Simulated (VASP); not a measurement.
# Ga2Ge2O3 (P-6m2) in VASP: single point with PBE

Aim: the single point of Ga2Ge2O3 with PBE.

Program: VASP 6.6.1. These are calculated values, not measurements. Logs are shortened: lines on timing, memory, paths and dates and some standing lists are left out, and cuts for length are marked.

## 1. The cell of the first run

Symmetry: P-6m2, No. 187, hexagonal system. Conventional cell: a = 3.766 Å, b = 3.766 Å, c = 9.653 Å, α = 90.00°, β = 90.00°, γ = 120.00°. Within 2.8 Å of Ga (site symmetry 3m) lie 1 O at 2.14 Å and 1 Ge at 2.68 Å. Within 2.9 Å of Ge (site symmetry -6m2) lie 6 O at 2.17 Å and 2 Ga at 2.68 Å. Ge (site symmetry -6m2) has 3 O at 2.17 Å within 2.9 Å. Within 2.9 Å of O (site symmetry -6m2) lie 3 O at 2.17 Å and 3 Ge at 2.17 Å. Within 2.9 Å of O (site symmetry -6m2) lie 3 O at 2.17 Å and 3 Ge at 2.17 Å. O (site symmetry -6m2) has 2 Ga at 2.14 Å and 3 Ge at 2.17 Å within 2.8 Å.

The cell was generated, and may not be a known phase.

## 2. Single point, PBE

Input file INCAR:

```
SYSTEM = Ga2Ge2O3
ALGO = Normal
EDIFF = 1E-6
ENCUT = 600
GGA = PE
GGA_COMPAT = .False.
ISIF = 2
ISMEAR = 0
LASPH = .True.
LCHARG = .True.
LELF = .True.
LREAL = .False.
LVHAR = .True.
LWAVE = .False.
NBANDS = 45
NELM = 120
PREC = Accurate
SIGMA = 0.15
```

Input file KPOINTS:

```
k-points
0
Gamma
  3 3 2
  0 0 0
```

Input file POSCAR:

```
Ga2Ge2O3
1.0
    3.7664678453      0.0000000000      0.0000000000
   -1.8832339227      3.2618568366      0.0000000000
    0.0000000000      0.0000000000      9.6534945138
Ga Ge O
2 2 3
Direct
    0.0000000000      0.0000000000      0.2778789584
    0.0000000000      0.0000000000      0.7221210416
    0.0000000000      0.0000000000      0.0000000000
    0.6666666667      0.3333333333      0.5000000000
    0.3333333333      0.6666666667      0.0000000000
    0.6666666667      0.3333333333      0.0000000000
    0.0000000000      0.0000000000      0.5000000000
```

Potentials or basis: VASP PAW PBE potentials, release 64 (Ga_d, Ge_d, O).

Run with:

```sh
$ cat potpaw_PBE.64/Ga_d/POTCAR potpaw_PBE.64/Ge_d/POTCAR potpaw_PBE.64/O/POTCAR > POTCAR
$ mpirun -np 1 vasp_std > vasp.out
```

OUTCAR:

```text
SYSTEM = Ga2Ge2O3
   EDIFF = 1E-6
   ENCUT = 600
   GGA = PE
   ISIF = 2
   ISMEAR = 0
   LASPH = .True.
   LREAL = .False.
   NELM = 120
   PREC = Accurate

 ion  position               nearest neighbor table
   1  0.000  0.000  0.278-   7 2.14   3 2.68
   2  0.000  0.000  0.722-   7 2.14   3 2.68
   3  0.000  0.000  0.000-   5 2.17   6 2.17   6 2.17   5 2.17   6 2.17   5 2.17   1 2.68   2 2.68

   4  0.667  0.333  0.500-   7 2.17   7 2.17   7 2.17
   5  0.333  0.667  0.000-   3 2.17   3 2.17   3 2.17
   6  0.667  0.333  0.000-   3 2.17   3 2.17   3 2.17
   7  0.000  0.000  0.500-   1 2.14   2 2.14   4 2.17   4 2.17   4 2.17

  LATTYP: Found a hexagonal cell.
 ALAT       =     3.7664678453
 C/A-ratio  =     2.5630099367

  Lattice vectors:

 A1 = (   3.7664678453,   0.0000000000,   0.0000000000)
 A2 = (  -1.8832339227,   3.2618568366,   0.0000000000)
 A3 = (   0.0000000000,   0.0000000000,   9.6534945138)

Analysis of symmetry for initial positions (statically):
=====================================================================
 Subroutine PRICEL returns:
 Original cell was already a primitive cell.

 Routine SETGRP: Setting up the symmetry group for a
 hexagonal supercell.

 Subroutine GETGRP returns: Found 12 space group operations
 (whereof 12 operations were pure point group operations)
 out of a pool of 24 trial point group operations.

The static configuration has the point symmetry D_3h.

Analysis of symmetry for dynamics (positions and initial velocities):
=====================================================================
 Subroutine PRICEL returns:
 Original cell was already a primitive cell.

 Routine SETGRP: Setting up the symmetry group for a
 hexagonal supercell.

 Subroutine GETGRP returns: Found 12 space group operations
 (whereof 12 operations were pure point group operations)
 out of a pool of 24 trial point group operations.

The dynamic configuration has the point symmetry D_3h.

 Subroutine INISYM returns: Found 12 space group operations
 (whereof 12 operations are pure point group operations),
 and found     1 'primitive' translations

----------------------------------------------------------------------------------------

                                     Primitive cell
[... 76 lines left out ...]
   ISPIN  =      1    spin polarized calculation?
   LNONCOLLINEAR =      F non collinear calculations
   LSORBIT =      F    spin-orbit coupling
   LASPH  =      T    aspherical Exc in radial PAW
   ENCUT  =  600.0 eV  44.10 Ry    6.64 a.u.   7.52  7.52 19.28*2*pi/ulx,y,z
   NELM   =    120;   NELMIN=  2; NELMDL= -5     # of ELM steps
   EDIFF  = 0.1E-05   stopping-criterion for ELM
   LREAL  =      F    real-space projection
[... 7 lines left out ...]
   TEBEG  =    0.0;   TEEND  =   0.0 temperature during run
   PSTRESS=    0.0 pullay stress
   NELECT =      72.0000    total number of electrons
   NUPDOWN=      -1.0000    fix difference up-down
   EMIN   =  10.00;   EMAX   =-10.00  energy-range for DOS
   EFERMI =   0.00;   METHOD = LEGACY
   ISMEAR =     0;   SIGMA  =   0.15  broadening in eV -4-tet -1-fermi 0-gaus
   EFERMI_NEDOS =   21; number of points for ismear=-14 and -15
   IALGO  =     38    algorithm
   IMIX   =      4    mixing-type and parameters
     AMIX     =   0.40;   BMIX     =  1.00
     AMIX_MAG =   1.60;   BMIX_MAG =  1.00
  volume/ion in A,a.u.               =      16.94       114.34
  Fermi-wavevector in a.u.,A,eV,Ry     =   1.386195  2.619529 26.144104  1.921537
  Thomas-Fermi vector in A             =   2.510534
   LORBIT       =      0    0 simple, 1 ext, 2 COOP (PROOUT), +10 PAW based schemes
   GGA     = PE    functional components
   LHFCALC =     F    Hartree Fock is set to
   AEXX    =    0.0000 exact exchange contribution
   IVDW    =     0    specifies the selected vdW correction
   LEPSILON=     F    determine dielectric tensor
   LRPA    =     F    only Hartree local field effects (RPA)
 non-spin polarized calculation
 Gauss-broadening in eV      SIGMA  =   0.15
  energy-cutoff  :      600.00
  volume of cell :      118.60
 maximum number of plane-waves:      3993
 NGX is ok and might be reduce to    30

 number of electron      72.0000021 magnetization

 Free energy of the ion-electron system (eV)
  ---------------------------------------------------
  ext. energy  EPLUGINS =         0.00000000
  ---------------------------------------------------
  free energy    TOTEN  =       -30.24904569 eV

  energy without entropy =      -30.23639873  energy(sigma->0) =      -30.24272221

 E-fermi :   4.0911     XC(G=0): -10.0517

 val. band max:        3.9694714541   @ k =   0.3333   0.3333   0.5000
 cond. band min:       4.2751604721   @ k =   0.3333   0.3333   0.0000
 fundamental gap:      0.3056890180
 Fermi energy:         4.0911246931

 k-point     1 :       0.0000    0.0000    0.0000
  band No.  band energies     occupation
      1     -21.2116      2.00000
      2     -21.2116      2.00000
      3     -21.0415      2.00000
      4     -21.0415      2.00000
      5     -21.0250      2.00000
      6     -20.8856      2.00000
[... 277 lines left out ...]
     44       8.3513      0.00000
     45      10.7431      0.00000

------------------------ aborting loop because EDIFF is reached ----------------------------------------

  FORCE on cell =-STRESS in cart. coord.  units (eV):
  Direction    XX          YY          ZZ          XY          YZ          ZX
  --------------------------------------------------------------------------------------
  -------------------------------------------------------------------------------------
  Total        0.1471566      0.1471566      0.4504928     -0.0000000     -0.0000000     -0.0000000
  in kB        1.9879559      1.9879559      6.0857584     -0.0000000     -0.0000000     -0.0000000
  external PRESSURE =       3.3538901 kB  Pullay stress =       0.0000000 kB

 VOLUME and BASIS-vectors are now :
 -----------------------------------------------------------------------------
  energy-cutoff  :      600.00
  volume of cell :      118.60
      direct lattice vectors                 reciprocal lattice vectors
     3.766467845  0.000000000  0.000000000     0.265500740  0.153286924  0.000000000
    -1.883233923  3.261856837  0.000000000     0.000000000  0.306573847  0.000000000
     0.000000000  0.000000000  9.653494514     0.000000000  0.000000000  0.103589431

 POSITION                                       TOTAL-FORCE (eV/Angst)
 -----------------------------------------------------------------------------------
      0.00000      0.00000      2.68250        -0.000000     -0.000000     -0.056335
      0.00000      0.00000      6.97099        -0.000000     -0.000000      0.056335
      0.00000      0.00000      0.00000        -0.000000     -0.000000      0.000000
      1.88323      1.08729      4.82675        -0.000000     -0.000000      0.000000
     -0.00000      2.17457      0.00000         0.000000     -0.000000      0.000000
      1.88323      1.08729      0.00000        -0.000000      0.000000      0.000000
      0.00000      0.00000      4.82675        -0.000000     -0.000000      0.000000
 -----------------------------------------------------------------------------------
    total drift:                               -0.000002      0.000001      0.000000

  FREE ENERGIE OF THE ION-ELECTRON SYSTEM (eV)
  ---------------------------------------------------
  free  energy   TOTEN  =       -30.2490456867 eV

  energy  without entropy=      -30.2363987251  energy(sigma->0) =      -30.24272221
```

stdout:

```text
POSCAR found type information on POSCAR GaGeO
 POSCAR found :  3 types and       7 ions
 scaLAPACK will be used
 LDA part: xc-table for (Slater+PW92), standard interpolation
 POSCAR, INCAR and KPOINTS ok, starting setup
 FFT: planning ... GRIDC
 FFT: planning ... GRID_SOFT
 FFT: planning ... GRID
 WAVECAR not read
 entering main loop
```

Wall time 66 s (1 thread of Intel Xeon 8481C, shared host); peak memory 0.27 GiB.

What came out:

* Free energy: -30.2490 eV
* Pressure: 0.3 GPa
* Largest force: 0.056 eV/Å
* Band gap on the k mesh: 0.31 eV (least direct gap 0.34 eV)

Forces in eV/Å, atoms in the order of the input:
```
Ga   0.000  0.000 -0.056
Ga   0.000  0.000  0.056
Ge   0.000  0.000  0.000
Ge   0.000  0.000  0.000
O    0.000  0.000  0.000
O    0.000  0.000  0.000
O    0.000  0.000  0.000
```

Stress tensor (GPa, compression positive):
```
0.20 0.00 0.00
0.00 0.20 0.00
0.00 0.00 0.61
```

Caveat: the k points lie up to 0.64 Å⁻¹ apart.
